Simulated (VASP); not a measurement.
# PtN2Cl4 (P4/mmm) in VASP: further runs

Runs on PtN2Cl4. Level: PBE+D3(BJ). Tasks: single point.

All numbers are computed with VASP 6.6.1; they aren't measurements. Logs are shortened: lines on timing, memory, paths and dates and some standing lists are left out, and cuts for length are marked.

### 1 The cell of the first run

The structure is tetragonal, space group P4/mmm (No. 123). Conventional cell: a = 7.098 Å, b = 7.098 Å, c = 3.604 Å, α = 90.00°, β = 90.00°, γ = 90.00°. Within 3.2 Å of Pt (site symmetry 4/mmm) lie 4 Cl at 2.41 Å. Within 4.1 Å of N (site symmetry mmm) lie 8 Cl at 3.09 Å and 2 N at 3.60 Å and 4 Pt at 3.98 Å. Within 3.2 Å of Cl (site symmetry m2m) lie 1 Pt at 2.41 Å and 4 N at 3.09 Å.

### 2 Single point, PBE+D3(BJ), collinear spin, ferrimagnetic start (Pd replaced by Pt, lengths x 0.997, strained)

INCAR reads:

```
PREC = Accurate
ENCUT = 600
EDIFF = 1E-6
ISMEAR = 0
SIGMA = 0.1
LREAL = F
LASPH = T
NELM = 200
ALGO = Normal
ISIF = 2
LWAVE = F
LCHARG = T
ISPIN = 2
MAGMOM = 0.57 -2.74 -2.74 0.13 0.13 0.13 0.13
LORBIT = 11
LMAXMIX = 4
GGA = PE
IVDW = 12
LVHAR = T
NBANDS = 37
GGA_COMPAT = F
KPAR = 4
```

KPOINTS reads:

```
Automatic mesh
0
Gamma
  6 6 10
```

POSCAR reads:

```
PtN2Cl4
1.0
    7.0982671204      0.0000000000      0.0000000000
    0.0000000000      7.0982671204      0.0000000000
    0.0000000000      0.0000000000      3.6035319811
Pt N Cl
1 2 4
Direct
    0.0000000000      0.0000000000      0.0000000000
    0.0000000000      0.5000000000      0.5000000000
    0.5000000000      0.0000000000      0.5000000000
    0.2401022395      0.2401022395      0.0000000000
    0.7598977605      0.7598977605      0.0000000000
    0.2401022395      0.7598977605      0.0000000000
    0.7598977605      0.2401022395      0.0000000000
```

Potentials or basis: VASP PAW PBE potentials, release 64 (Pt, N, Cl).

Command:

```bash
$ cat potpaw_PBE.64/Pt/POTCAR potpaw_PBE.64/N/POTCAR potpaw_PBE.64/Cl/POTCAR > POTCAR
$ mpirun -np 4 vasp_std > vasp.out
```

OUTCAR:

```text
PREC = Accurate
   ENCUT = 600
   EDIFF = 1E-6
   ISMEAR = 0
   LREAL = F
   LASPH = T
   NELM = 200
   ISIF = 2
   ISPIN = 2
   LORBIT = 11
   GGA = PE
   IVDW = 12
 IVDW          = 12

 ion  position               nearest neighbor table
   1  0.000  0.000  0.000-   4 2.41   5 2.41   6 2.41   7 2.41
   2  0.000  0.500  0.500-
   3  0.500  0.000  0.500-
   4  0.240  0.240  0.000-   1 2.41
   5  0.760  0.760  0.000-   1 2.41
   6  0.240  0.760  0.000-   1 2.41
   7  0.760  0.240  0.000-   1 2.41

  LATTYP: Found a simple tetragonal cell.
 ALAT       =     7.0982671204
 C/A-ratio  =     0.5076636199

  Lattice vectors:

 A1 = (   7.0982671204,   0.0000000000,   0.0000000000)
 A2 = (   0.0000000000,   7.0982671204,   0.0000000000)
 A3 = (   0.0000000000,   0.0000000000,   3.6035319811)

Analysis of symmetry for initial positions (statically):
=====================================================================
 Subroutine PRICEL returns:
 Original cell was already a primitive cell.

 Routine SETGRP: Setting up the symmetry group for a
 simple tetragonal supercell.

 Subroutine GETGRP returns: Found 16 space group operations
 (whereof 16 operations were pure point group operations)
 out of a pool of 16 trial point group operations.

The static configuration has the point symmetry D_4h.

Analysis of symmetry for dynamics (positions and initial velocities):
=====================================================================
 Subroutine PRICEL returns:
 Original cell was already a primitive cell.

 Routine SETGRP: Setting up the symmetry group for a
 simple tetragonal supercell.

 Subroutine GETGRP returns: Found 16 space group operations
 (whereof 16 operations were pure point group operations)
 out of a pool of 16 trial point group operations.

The dynamic configuration has the point symmetry D_4h.

Analysis of structural, dynamic, and magnetic symmetry:
=====================================================================
 Subroutine PRICEL returns:
 Original cell was already a primitive cell.

 Routine SETGRP: Setting up the symmetry group for a
 simple tetragonal supercell.

 Subroutine GETGRP returns: Found 16 space group operations
 (whereof 16 operations were pure point group operations)
 out of a pool of 16 trial point group operations.

The overall configuration has the point symmetry D_4h.

 Subroutine INISYM returns: Found 16 space group operations
 (whereof 16 operations are pure point group operations),
 and found     1 'primitive' translations

----------------------------------------------------------------------------------------

                                     Primitive cell

  volume of cell :     181.5654

  direct lattice vectors                    reciprocal lattice vectors
     7.098267120  0.000000000  0.000000000     0.140879455  0.000000000  0.000000000
     0.000000000  7.098267120  0.000000000     0.000000000  0.140879455  0.000000000
     0.000000000  0.000000000  3.603531981     0.000000000  0.000000000  0.277505515

  length of vectors
     7.098267120  7.098267120  3.603531981     0.140879455  0.140879455  0.277505515

  position of ions in fractional coordinates (direct lattice)
     0.000000000  0.000000000  0.000000000
     0.000000000  0.500000000  0.500000000
     0.500000000  0.000000000  0.500000000
     0.240102239  0.240102239  0.000000000
     0.759897761  0.759897761  0.000000000
     0.240102239  0.759897761  0.000000000
     0.759897761  0.240102239  0.000000000

  ion indices of the primitive-cell ions
   primitive index   ion index
                 1           1
                 2           2
                 3           3
                 4           4
                 5           5
                 6           6
                 7           7

----------------------------------------------------------------------------------------

 KPOINTS: Automatic mesh

Automatic generation of k-mesh.
 Grid dimensions read from file:
 generate k-points for:    6    6   10

 Generating k-lattice:

  Cartesian coordinates                     Fractional coordinates (reciprocal lattice)
     0.023479909  0.000000000  0.000000000     0.166666667  0.000000000  0.000000000
     0.000000000  0.023479909  0.000000000     0.000000000  0.166666667  0.000000000
     0.000000000  0.000000000  0.027750552     0.000000000  0.000000000  0.100000000

  Length of vectors
     0.023479909  0.023479909  0.027750552

  Shift w.r.t. Gamma in fractional coordinates (k-lattice)
     0.000000000  0.000000000  0.000000000

 Subroutine IBZKPT returns following result:
 ===========================================

 Found     60 irreducible k-points:

 Following reciprocal coordinates:
            Coordinates               Weight
  0.000000  0.000000  0.000000      1.000000
  0.166667  0.000000  0.000000      4.000000
  0.333333  0.000000  0.000000      4.000000
  0.500000  0.000000  0.000000      2.000000
  0.166667  0.166667  0.000000      4.000000
  0.333333  0.166667  0.000000      8.000000
[... 16 lines left out ...]
  0.333333  0.000000  0.200000      8.000000
  0.500000  0.000000  0.200000      4.000000
 [... further k-points ...]
   k-points           NKPTS =     60   k-points in BZ     NKDIM =     60   number of bands    NBANDS=     37
   number of dos      NEDOS =    301   number of ions     NIONS =      7
   total plane-waves  NPLWV = 108000
   dimension x,y,z NGX =    60 NGY =   60 NGZ =   30
   dimension x,y,z NGXF=   120 NGYF=  120 NGZF=   60
   ions per type =               1   2   4
   NGX,Y,Z   is equivalent  to a cutoff of  14.05, 14.05, 13.84 a.u.
   NGXF,Y,Z  is equivalent  to a cutoff of  28.10, 28.10, 27.68 a.u.
 SYSTEM =  unknown system
   PREC   = accura    normal or accurate (medium, high low for compatibility)
   ISTART =      0    job   : 0-new  1-cont  2-samecut
   ICHARG =      2    charge: 1-file 2-atom 10-const
   ISPIN  =      2    spin polarized calculation?
   LNONCOLLINEAR =      F non collinear calculations
   LSORBIT =      F    spin-orbit coupling
   LASPH  =      T    aspherical Exc in radial PAW
   ENCUT  =  600.0 eV  44.10 Ry    6.64 a.u.  14.18 14.18  7.20*2*pi/ulx,y,z
   NELM   =    200;   NELMIN=  2; NELMDL= -5     # of ELM steps
   EDIFF  = 0.1E-05   stopping-criterion for ELM
   LREAL  =      F    real-space projection
   EDIFFG = 0.1E-04   stopping-criterion for IOM
   NSW    =      0    number of steps for IOM
   IBRION =     -1    ionic relax: 0-MD 1-quasi-New 2-CG
   NFREE  =      0    steps in history (QN), initial steepest desc. (CG)
   ISIF   =      2    stress and relaxation
   ISYM   =      2    0-nonsym 1-usesym 2-fastsym
   POTIM  = 0.5000    time-step for ionic-motion
   TEBEG  =    0.0;   TEEND  =   0.0 temperature during run
   PSTRESS=    0.0 pullay stress
   NELECT =      48.0000    total number of electrons
   NUPDOWN=      -1.0000    fix difference up-down
   EMIN   =  10.00;   EMAX   =-10.00  energy-range for DOS
   EFERMI =   0.00;   METHOD = LEGACY
   ISMEAR =     0;   SIGMA  =   0.10  broadening in eV -4-tet -1-fermi 0-gaus
   EFERMI_NEDOS =   21; number of points for ismear=-14 and -15
   IALGO  =     38    algorithm
   IMIX   =      4    mixing-type and parameters
     AMIX     =   0.40;   BMIX     =  1.00
     AMIX_MAG =   1.60;   BMIX_MAG =  1.00
  volume/ion in A,a.u.               =      25.94       175.04
  Fermi-wavevector in a.u.,A,eV,Ry     =   1.050697  1.985530 15.020349  1.103965
  Thomas-Fermi vector in A             =   2.185711
   LORBIT       =     11    0 simple, 1 ext, 2 COOP (PROOUT), +10 PAW based schemes
   GGA     = PE    functional components
   LHFCALC =     F    Hartree Fock is set to
   AEXX    =    0.0000 exact exchange contribution
   IVDW    =    12    specifies the selected vdW correction
   LEPSILON=     F    determine dielectric tensor
   LRPA    =     F    only Hartree local field effects (RPA)
 spin polarized calculation
 Gauss-broadening in eV      SIGMA  =   0.10
  energy-cutoff  :      600.00
  volume of cell :      181.57
 maximum number of plane-waves:      6092
 NGX is ok and might be reduce to    60

 number of electron      48.0000003 magnetization      -4.0029635

 Free energy of the ion-electron system (eV)
  ---------------------------------------------------
  ext. energy  EPLUGINS =         0.00000000
  ---------------------------------------------------
  free energy    TOTEN  =       -20.15439597 eV

  energy without entropy =      -20.12593049  energy(sigma->0) =      -20.14016323

 E-fermi :  -0.5192     XC(G=0):  -8.0035

 val. band max:       -0.5214235015   @ k =   0.3333   0.1667   0.2000
 cond. band min:      -0.5190508466   @ k =   0.3333   0.3333   0.2000
 fundamental gap:      0.0023726549
 Fermi energy:        -0.5192067195

 spin component 1

 k-point     1 :       0.0000    0.0000    0.0000
  band No.  band energies     occupation
      1     -14.9466      1.00000
      2     -14.4583      1.00000
      3     -14.4583      1.00000
      4     -14.3945      1.00000
      5      -9.6522      1.00000
      6      -9.3927      1.00000
[... 28 lines left out ...]
     35       9.4394      0.00000
     36      10.0160      0.00000

 k-point     2 :       0.1667    0.0000    0.0000
  band No.  band energies     occupation
      1     -14.9295      1.00000
      2     -14.4799      1.00000
      3     -14.4586      1.00000
      4     -14.3941      1.00000
      5      -9.6322      1.00000
      6      -9.4077      1.00000
[... 28 lines left out ...]
     35       9.5498      0.00000
     36      10.0491      0.00000
[... 817 lines left out ...]
     35      10.1548      0.00000
     36      10.5045      0.00000

 k-point    24 :       0.5000    0.0000    0.2000
  band No.  band energies     occupation
      1     -14.7923      1.00000
      2     -14.4871      1.00000
      3     -14.4033      1.00000
      4     -14.3331      1.00000
      5      -9.4787      1.00000
      6      -9.4667      1.00000
[... 28 lines left out ...]
     35      10.2100      0.00000
     36      10.4655      0.00000

 [... further k-points ...]

 spin component 2

 k-point     1 :       0.0000    0.0000    0.0000
  band No.  band energies     occupation
      1     -14.9807      1.00000
      2     -14.3079      1.00000
      3     -14.3079      1.00000
      4     -14.2386      1.00000
      5     -13.6392      1.00000
      6     -13.3061      1.00000
[... 28 lines left out ...]
     35       9.3467      0.00000
     36       9.9536      0.00000

 k-point     2 :       0.1667    0.0000    0.0000
  band No.  band energies     occupation
      1     -14.9538      1.00000
      2     -14.3661      1.00000
      3     -14.3074      1.00000
      4     -14.2390      1.00000
      5     -13.5974      1.00000
      6     -13.3179      1.00000
[... 28 lines left out ...]
     35       9.3649      0.00000
     36       9.9832      0.00000
[... 817 lines left out ...]
     35       9.6484      0.00000
     36      10.3850      0.00000

 k-point    24 :       0.5000    0.0000    0.2000
  band No.  band energies     occupation
      1     -14.7278      1.00000
      2     -14.4554      1.00000
      3     -14.2494      1.00000
      4     -14.1796      1.00000
      5     -13.4611      1.00000
      6     -13.4146      1.00000
[... 28 lines left out ...]
     35       9.7581      0.00000
     36      10.3673      0.00000

 [... further k-points ...]

 [bands above 36 left out]

------------------------ aborting loop because EDIFF is reached ----------------------------------------

 Edisp (eV)   -1.16757

 E8    (eV) :    -0.4143

  FORCE on cell =-STRESS in cart. coord.  units (eV):
  Direction    XX          YY          ZZ          XY          YZ          ZX
  --------------------------------------------------------------------------------------
  -------------------------------------------------------------------------------------
  Total      -9.29057    -9.29057    -1.95378     0.00000    -0.00000     0.00000
  in kB     -81.98225   -81.98225   -17.24062     0.00000    -0.00000     0.00000
  external pressure =      -60.40 kB  Pullay stress =        0.00 kB

 VOLUME and BASIS-vectors are now :
 -----------------------------------------------------------------------------
  energy-cutoff  :      600.00
  volume of cell :      181.57
      direct lattice vectors                 reciprocal lattice vectors
     7.098267120  0.000000000  0.000000000     0.140879455  0.000000000  0.000000000
     0.000000000  7.098267120  0.000000000     0.000000000  0.140879455  0.000000000
     0.000000000  0.000000000  3.603531981     0.000000000  0.000000000  0.277505515

 POSITION                                       TOTAL-FORCE (eV/Angst)
 -----------------------------------------------------------------------------------
      0.00000      0.00000      0.00000         0.000000      0.000000     -0.000000
      0.00000      3.54913      1.80177         0.000000      0.000000     -0.000000
      3.54913      0.00000      1.80177         0.000000      0.000000     -0.000000
      1.70431      1.70431      0.00000        -1.227192     -1.227192     -0.000000
      5.39396      5.39396      0.00000         1.227192      1.227192      0.000000
      1.70431      5.39396      0.00000        -1.227192      1.227192     -0.000000
      5.39396      1.70431      0.00000         1.227192     -1.227192      0.000000
 -----------------------------------------------------------------------------------
    total drift:                                0.000000      0.000000      0.000000

  FREE ENERGIE OF THE ION-ELECTRON SYSTEM (eV)
  ---------------------------------------------------
  free  energy   TOTEN  =       -21.3219637754 eV

  energy  without entropy=      -21.2934982871  energy(sigma->0) =      -21.30773103

 total charge

# of ion       s       p       d       tot
------------------------------------------
    1        0.568   0.429   7.819   8.816
    2        1.378   1.863   0.000   3.241
    3        1.378   1.863   0.000   3.241
    4        1.615   3.374   0.000   4.989
    5        1.615   3.374   0.000   4.989
    6        1.615   3.374   0.000   4.989
    7        1.615   3.374   0.000   4.989
--------------------------------------------------
tot          9.783  17.652   7.819  35.255

 magnetization (x)

# of ion       s       p       d       tot
------------------------------------------
    1        0.010  -0.002   0.561   0.570
    2       -0.035  -1.744   0.000  -1.779
    3       -0.035  -1.744   0.000  -1.779
    4       -0.000   0.124   0.000   0.124
    5       -0.000   0.124   0.000   0.124
    6       -0.000   0.124   0.000   0.124
    7       -0.000   0.124   0.000   0.124
--------------------------------------------------
tot         -0.061  -2.994   0.561  -2.493
```

Wall time 4.5 min (4 MPI ranks of Intel Xeon Platinum 8259CL at 2.50GHz (Skylake/Cascade Lake), shared host); peak memory 0.9 GiB.

What came out:

```
Free energy                                           : -21.3220 eV
Pressure                                              : -6.0 GPa
Largest force                                         : 1.736 eV/Å
Band gap on the k mesh                                : zero (filled and empty bands overlap)
Net moment                                            : -4.00 μB per cell
Site moments                                          : Pt +0.57; N -1.78; Cl +0.12 μB
Valence electrons inside the program's atomic spheres : Pt 8.82; N 3.24; Cl 4.99
Dispersion energy per atom                            : -0.167 eV
```

Forces on the atoms (eV/Å):
```
Pt   0.000  0.000  0.000
N    0.000  0.000  0.000
N    0.000  0.000  0.000
Cl  -1.227 -1.227  0.000
Cl   1.227  1.227  0.000
Cl  -1.227  1.227  0.000
Cl   1.227 -1.227  0.000
```

Caveat: the cell differs from its parent crystal (Pd replaced by Pt, lengths x 0.997, strained); the stress differs along the axes, from -8 to -2 GPa; spin-orbit coupling is left out, which moves the levels of the heavy elements; forces of over 1 eV/Å act on the atoms, so gaps and moduli don't describe the material at rest.

(Continued in part 2 of 2.)

The gap in the log of VASP goes by the Fermi energy; the results here count the filled bands.